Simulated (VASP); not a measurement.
# TiAl4 in VASP: single point with PBE

Aim: the single point of TiAl4 with PBE.

All numbers are computed with VASP 6.6.1; they aren't measurements. Logs are shortened: lines on timing, memory, paths and dates and some standing lists are left out, and cuts for length are marked.

### 1 The cell of the first run

The cell holds a sheet with vacuum, 5 atoms: a = 4.286 Å, b = 4.286 Å, c = 19.000 Å, α = 90.00°, β = 90.00°, γ = 120.00°.

The cell was generated, and may not be a known phase.

### 2 Single point, PBE

INCAR

```
SYSTEM = TiAl4
PREC     = Accurate       ! precision mode
ENCUT    = 400            ! plane-wave cutoff, eV
EDIFF    = 1E-6           ! SCF threshold, eV
ISMEAR   = 0              ! smearing method
SIGMA    = 0.1            ! smearing width, eV
LREAL    = .FALSE.        ! projectors in reciprocal space
LASPH    = .TRUE.         ! aspherical terms in the spheres
NELM     = 120            ! most SCF steps
ALGO     = Normal         ! electronic algorithm
ISIF     = 2              ! what is computed and relaxed
LWAVE    = .FALSE.        ! write WAVECAR
LCHARG   = .FALSE.        ! write CHGCAR
LDIPOL   = .TRUE.       
IDIPOL   = 3            
DIPOL    = 0.5 0.5 0.500
GGA      = PE             ! functional
NBANDS   = 20             ! bands
GGA_COMPAT= .FALSE.      
NELMDL   = -8
```

KPOINTS

```
Automatic mesh
0
G
  6 6 1
  0 0 0
```

POSCAR

```
TiAl4
1.0
    4.2863973500      0.0000000000      0.0000000000
   -2.1431986700      3.7121289900      0.0000000000
    0.0000000000      0.0000000000     19.0000000000
Ti Al
1 4
Direct
    0.0000000000      0.0000000000      0.5000000000
    0.3333333300      0.6666666700      0.3835613600
    0.6666666700      0.3333333300      0.3835613600
    0.3333333300      0.6666666700      0.6164386400
    0.6666666700      0.3333333300      0.6164386400
```

Potentials or basis: VASP PAW PBE potentials, release 64 (Ti_sv, Al).

On the command line:

```sh
$ cat potpaw_PBE.64/Ti_sv/POTCAR potpaw_PBE.64/Al/POTCAR > POTCAR
$ mpirun -np 1 vasp_std > vasp.out
```

OUTCAR:

```text
SYSTEM = TiAl4
   PREC = Accurate
   ENCUT = 400
   EDIFF = 1E-6
   ISMEAR = 0
   LREAL = .FALSE.
   LASPH = .TRUE.
   NELM = 120
   ISIF = 2
   GGA = PE
   NELMDL = -8

 ion  position               nearest neighbor table
   1  0.000  0.000  0.500-
   2  0.333  0.667  0.384-   3 2.47   3 2.47   3 2.47
   3  0.667  0.333  0.384-   2 2.47   2 2.47   2 2.47
   4  0.333  0.667  0.616-   5 2.47   5 2.47   5 2.47
   5  0.667  0.333  0.616-   4 2.47   4 2.47   4 2.47

  LATTYP: Found a hexagonal cell.
 ALAT       =     4.2863973500
 C/A-ratio  =     4.4326268539

  Lattice vectors:

 A1 = (   4.2863973500,   0.0000000000,   0.0000000000)
 A2 = (  -2.1431986700,   3.7121289900,   0.0000000000)
 A3 = (   0.0000000000,   0.0000000000,  19.0000000000)

Analysis of symmetry for initial positions (statically):
=====================================================================
 Subroutine PRICEL returns:
 Original cell was already a primitive cell.

 Routine SETGRP: Setting up the symmetry group for a
 hexagonal supercell.

 Subroutine GETGRP returns: Found 24 space group operations
 (whereof 24 operations were pure point group operations)
 out of a pool of 24 trial point group operations.

The static configuration has the point symmetry D_6h.

Analysis of symmetry for dynamics (positions and initial velocities):
=====================================================================
 Subroutine PRICEL returns:
 Original cell was already a primitive cell.

 Routine SETGRP: Setting up the symmetry group for a
 hexagonal supercell.

 Subroutine GETGRP returns: Found 24 space group operations
 (whereof 24 operations were pure point group operations)
 out of a pool of 24 trial point group operations.

The dynamic configuration has the point symmetry D_6h.

 Subroutine INISYM returns: Found 24 space group operations
 (whereof 24 operations are pure point group operations),
 and found     1 'primitive' translations

----------------------------------------------------------------------------------------

                                     Primitive cell

  volume of cell :     302.3215

  direct lattice vectors                    reciprocal lattice vectors
     4.286397350  0.000000000  0.000000000     0.233296150  0.134693595  0.000000000
    -2.143198670  3.712128990  0.000000000     0.000000000  0.269387191  0.000000000
     0.000000000  0.000000000 19.000000000     0.000000000  0.000000000  0.052631579

  length of vectors
     4.286397350  4.286397342 19.000000000     0.269387190  0.269387191  0.052631579

  position of ions in fractional coordinates (direct lattice)
     0.000000000  0.000000000  0.500000000
     0.333333330  0.666666670  0.383561360
     0.666666670  0.333333330  0.383561360
     0.333333330  0.666666670  0.616438640
     0.666666670  0.333333330  0.616438640

  ion indices of the primitive-cell ions
   primitive index   ion index
                 1           1
                 2           2
                 3           3
                 4           4
                 5           5

----------------------------------------------------------------------------------------

 KPOINTS: Automatic mesh

Automatic generation of k-mesh.
 Grid dimensions read from file:
 generate k-points for:    6    6    1

 Generating k-lattice:

  Cartesian coordinates                     Fractional coordinates (reciprocal lattice)
     0.038882692  0.022448933  0.000000000     0.166666667 -0.000000000  0.000000000
     0.000000000  0.044897865  0.000000000     0.000000000  0.166666667  0.000000000
     0.000000000  0.000000000  0.052631579     0.000000000  0.000000000  1.000000000

  Length of vectors
     0.044897865  0.044897865  0.052631579

  Shift w.r.t. Gamma in fractional coordinates (k-lattice)
     0.000000000  0.000000000  0.000000000

 Subroutine IBZKPT returns following result:
 ===========================================

 Found      7 irreducible k-points:

 Following reciprocal coordinates:
            Coordinates               Weight
  0.000000  0.000000  0.000000      1.000000
  0.166667 -0.000000  0.000000      6.000000
  0.333333 -0.000000  0.000000      6.000000
  0.500000 -0.000000  0.000000      3.000000
  0.166667  0.166667  0.000000      6.000000
  0.333333  0.166667  0.000000     12.000000
  0.333333  0.333333  0.000000      2.000000
   k-points           NKPTS =      7   k-points in BZ     NKDIM =      7   number of bands    NBANDS=     20
   number of dos      NEDOS =    301   number of ions     NIONS =      5
   total plane-waves  NPLWV =  98784
   dimension x,y,z NGX =    28 NGY =   28 NGZ =  126
   dimension x,y,z NGXF=    56 NGYF=   56 NGZF=  252
   ions per type =               1   4
   NGX,Y,Z   is equivalent  to a cutoff of  10.86, 10.86, 11.02 a.u.
   NGXF,Y,Z  is equivalent  to a cutoff of  21.72, 21.72, 22.05 a.u.
 SYSTEM =  TiAl4
   PREC   = accura    normal or accurate (medium, high low for compatibility)
   ISTART =      0    job   : 0-new  1-cont  2-samecut
   ICHARG =      2    charge: 1-file 2-atom 10-const
   ISPIN  =      1    spin polarized calculation?
   LNONCOLLINEAR =      F non collinear calculations
   LSORBIT =      F    spin-orbit coupling
   LASPH  =      T    aspherical Exc in radial PAW
   ENCUT  =  400.0 eV  29.40 Ry    5.42 a.u.   6.99  6.99 30.98*2*pi/ulx,y,z
   NELM   =    120;   NELMIN=  2; NELMDL= -8     # of ELM steps
   EDIFF  = 0.1E-05   stopping-criterion for ELM
   LREAL  =      F    real-space projection
   EDIFFG = 0.1E-04   stopping-criterion for IOM
   NSW    =      0    number of steps for IOM
   IBRION =     -1    ionic relax: 0-MD 1-quasi-New 2-CG
   NFREE  =      0    steps in history (QN), initial steepest desc. (CG)
   ISIF   =      2    stress and relaxation
   ISYM   =      2    0-nonsym 1-usesym 2-fastsym
   POTIM  = 0.5000    time-step for ionic-motion
   TEBEG  =    0.0;   TEEND  =   0.0 temperature during run
   PSTRESS=    0.0 pullay stress
   NELECT =      24.0000    total number of electrons
   NUPDOWN=      -1.0000    fix difference up-down
   EMIN   =  10.00;   EMAX   =-10.00  energy-range for DOS
   EFERMI =   0.00;   METHOD = LEGACY
   ISMEAR =     0;   SIGMA  =   0.10  broadening in eV -4-tet -1-fermi 0-gaus
   EFERMI_NEDOS =   21; number of points for ismear=-14 and -15
   IALGO  =     38    algorithm
   IMIX   =      4    mixing-type and parameters
     AMIX     =   0.40;   BMIX     =  1.00
     AMIX_MAG =   1.60;   BMIX_MAG =  1.00
  volume/ion in A,a.u.               =      60.46       408.03
  Fermi-wavevector in a.u.,A,eV,Ry     =   0.703594  1.329600  6.735492  0.495045
  Thomas-Fermi vector in A             =   1.788607
   LORBIT       =      0    0 simple, 1 ext, 2 COOP (PROOUT), +10 PAW based schemes
   GGA     = PE    functional components
   LHFCALC =     F    Hartree Fock is set to
   AEXX    =    0.0000 exact exchange contribution
   IVDW    =     0    specifies the selected vdW correction
   LEPSILON=     F    determine dielectric tensor
   LRPA    =     F    only Hartree local field effects (RPA)
 non-spin polarized calculation
 Gauss-broadening in eV      SIGMA  =   0.10
  energy-cutoff  :      400.00
  volume of cell :      302.32
 maximum number of plane-waves:      5510
 NGX is ok and might be reduce to    28
   NGX = 13   NGY = 13   NGZ = 61

 dipolmoment           0.000000      0.000000      0.000000 electrons x Angstroem

 number of electron      23.9999983 magnetization

 dipolmoment           0.000000      0.000000     -0.000000 electrons x Angstroem

 Free energy of the ion-electron system (eV)
  ---------------------------------------------------
  ext. energy  EPLUGINS =         0.00000000
  ---------------------------------------------------
  free energy    TOTEN  =       -18.79702680 eV

  energy without entropy =      -18.74528272  energy(sigma->0) =      -18.77115476

 E-fermi :  -1.1742     XC(G=0):  -4.2596

 val. band max:       -1.2311648966   @ k =   0.1667   0.1667   0.0000
 cond. band min:      -1.1591374707   @ k =   0.3333   0.1667   0.0000
 fundamental gap:      0.0720274259
 Fermi energy:        -1.1741594940

 k-point     1 :       0.0000    0.0000    0.0000
  band No.  band energies     occupation
      1     -58.8973      2.00000
      2     -35.1547      2.00000
      3     -35.1005      2.00000
      4     -35.1005      2.00000
      5      -8.7003      2.00000
      6      -8.2151      2.00000
[... 12 lines left out ...]
     19       2.3970      0.00000
     20       2.4133      0.00000

 k-point     2 :       0.1667   -0.0000    0.0000
  band No.  band energies     occupation
      1     -58.8973      2.00000
      2     -35.1545      2.00000
      3     -35.1020      2.00000
      4     -35.1009      2.00000
      5      -8.4131      2.00000
      6      -7.9499      2.00000
[... 12 lines left out ...]
     19       2.6197      0.00000
     20       2.7246      0.00000

 k-point     3 :       0.3333   -0.0000    0.0000
  band No.  band energies     occupation
      1     -58.8972      2.00000
      2     -35.1541      2.00000
      3     -35.1050      2.00000
      4     -35.1017      2.00000
      5      -7.5762      2.00000
      6      -7.1852      2.00000
[... 12 lines left out ...]
     19       1.7362      0.00000
     20       2.3644      0.00000

 k-point     4 :       0.5000   -0.0000    0.0000
  band No.  band energies     occupation
      1     -58.8972      2.00000
      2     -35.1539      2.00000
      3     -35.1065      2.00000
      4     -35.1021      2.00000
      5      -6.5802      2.00000
      6      -6.3649      2.00000
[... 12 lines left out ...]
     19       1.5564      0.00000
     20       1.6644      0.00000

 k-point     5 :       0.1667    0.1667    0.0000
  band No.  band energies     occupation
      1     -58.8973      2.00000
      2     -35.1542      2.00000
      3     -35.1040      2.00000
      4     -35.1018      2.00000
      5      -7.8492      2.00000
      6      -7.4310      2.00000
[... 12 lines left out ...]
     19       2.6084      0.00000
     20       3.1430      0.00000

 k-point     6 :       0.3333    0.1667    0.0000
  band No.  band energies     occupation
      1     -58.8972      2.00000
      2     -35.1539      2.00000
      3     -35.1058      2.00000
      4     -35.1028      2.00000
      5      -6.7963      2.00000
      6      -6.4855      2.00000
[... 12 lines left out ...]
     19       2.3661      0.00000
     20       2.5066      0.00000

 k-point     7 :       0.3333    0.3333    0.0000
  band No.  band energies     occupation
      1     -58.8971      2.00000
      2     -35.1538      2.00000
      3     -35.1048      2.00000
      4     -35.1048      2.00000
      5      -5.7538      2.00000
      6      -5.7538      2.00000
[... 12 lines left out ...]
     19       2.0079      0.00000
     20       2.0079      0.00000

------------------------ aborting loop because EDIFF is reached ----------------------------------------

 vacuum level on the upper side and lower side of the slab       (xc-potential included)        -0.152        -0.152

  FORCE on cell =-STRESS in cart. coord.  units (eV):
  Direction    XX          YY          ZZ          XY          YZ          ZX
  --------------------------------------------------------------------------------------
  -------------------------------------------------------------------------------------
  Total       -0.1172799     -0.1172799     -8.1112988     -0.0000000      0.0000000      0.0000000
  in kB       -0.6215341     -0.6215341    -42.9864808     -0.0000000      0.0000000      0.0000000
  external PRESSURE =     -14.7431830 kB  Pullay stress =       0.0000000 kB

 VOLUME and BASIS-vectors are now :
 -----------------------------------------------------------------------------
  energy-cutoff  :      400.00
  volume of cell :      302.32
      direct lattice vectors                 reciprocal lattice vectors
     4.286397350  0.000000000  0.000000000     0.233296150  0.134693595  0.000000000
    -2.143198670  3.712128990  0.000000000     0.000000000  0.269387191  0.000000000
     0.000000000  0.000000000 19.000000000     0.000000000  0.000000000  0.052631579

 POSITION                                       TOTAL-FORCE (eV/Angst)
 -----------------------------------------------------------------------------------
      0.00000      0.00000      9.50000        -0.000000      0.000000     -0.000000
     -0.00000      2.47475      7.28767        -0.000000      0.000000      0.910007
      2.14320      1.23738      7.28767         0.000000     -0.000000      0.910007
     -0.00000      2.47475     11.71233        -0.000000      0.000000     -0.910007
      2.14320      1.23738     11.71233         0.000000     -0.000000     -0.910007
 -----------------------------------------------------------------------------------
    total drift:                               -0.000000      0.000000      0.000000

  FREE ENERGIE OF THE ION-ELECTRON SYSTEM (eV)
  ---------------------------------------------------
  free  energy   TOTEN  =       -18.7970267977 eV

  energy  without entropy=      -18.7452827181  energy(sigma->0) =      -18.77115476

 vacuum level on the upper side and lower side of the slab         3.412         3.412
```

It took 52 s on 1 thread of Intel Xeon (Emerald Rapids), shared host; peak memory 0.29 GiB.

What came out:

| Property | Result |
| --- | --- |
| Free energy | -18.7970 eV |
| Largest force | 0.910 eV/Å |
| Band gap on the k mesh | zero (bands 12 and 13 overlap by 0.34 eV) |

Forces on the atoms (eV/Å):
```
Ti   0.000  0.000  0.000
Al   0.000  0.000  0.910
Al   0.000  0.000  0.910
Al   0.000  0.000 -0.910
Al   0.000  0.000 -0.910
```

Levels at points of the mesh, in eV from the Fermi level:
| k point | band 10 | band 11 | band 12 | band 13 | band 14 | band 15 |
| --- | --- | --- | --- | --- | --- | --- |
| (0.00, 0.00, 0.00) | -0.18 | 0.26 | 0.26 | 0.40 | 1.24 | 1.24 |
| (0.50, 0.00, 0.00) | -0.53 | -0.38 | -0.38 | -0.08 | 0.58 | 0.94 |

The gap in the log of VASP goes by the Fermi energy; the results here count the filled bands.